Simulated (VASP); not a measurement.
Write the native input for VASP 6.6.1 that does the following.

| Quantity | Value |
| --- | --- |
| Task | single point |
| Functional | PBEsol |
| Potentials or basis | VASP PAW PBE potentials, release 64 (Fe) |
| Cutoff | 520 eV |
| k mesh | 17 × 17 × 9 |
| Occupations | fermi-dirac, width 0.1 eV |
| Spin | no spin polarisation |
| Dipole correction | no |
| Further INCAR settings | ALGO = Normal; EDIFF = 1e-06; NBANDS = 15 |

The structure of Fe lies in POSCAR:

```
Fe
1.0
    2.4299880582      0.0000000000      0.0000000000
   -1.2149940291      2.1044313892      0.0000000000
    0.0000000000      0.0000000000      3.8428389674
Fe
2
Direct
    0.3333333333      0.6666666667      0.2500000000
    0.6666666667      0.3333333333      0.7500000000
```

The input as run:

INCAR

```
  PREC = Accurate
  ENCUT = 520
  EDIFF = 1E-6
  ISMEAR = -1
  SIGMA = 0.1
  LREAL = False
  LASPH = True
  NELM = 100
  ALGO = Normal
  ISIF = 2
  LWAVE = False
  LCHARG = False
  GGA = PS
  NBANDS = 15
```

KPOINTS

```
regular mesh
0
Gamma
  17 17 9
```

Potentials or basis: VASP PAW PBE potentials, release 64 (Fe).

Command:

```bash
$ cat potpaw_PBE.64/Fe/POTCAR > POTCAR
$ mpirun -np 1 vasp_std > vasp.out
```

It gave:

```json
{
 "Pressure": "-0.4 GPa",
 "Band gap on the k mesh": "zero (band 8 reaches 8.11 eV, above the bottom of band 9 at 6.12 eV)"
}
```

Caveat: the PAW data sets were made with another functional, which shifts forces and pressure a little; the run has no spin polarisation.

Wall time 76 s on 1 thread of AMD EPYC 7R13, with other jobs on the host, peak memory 0.13 GiB.
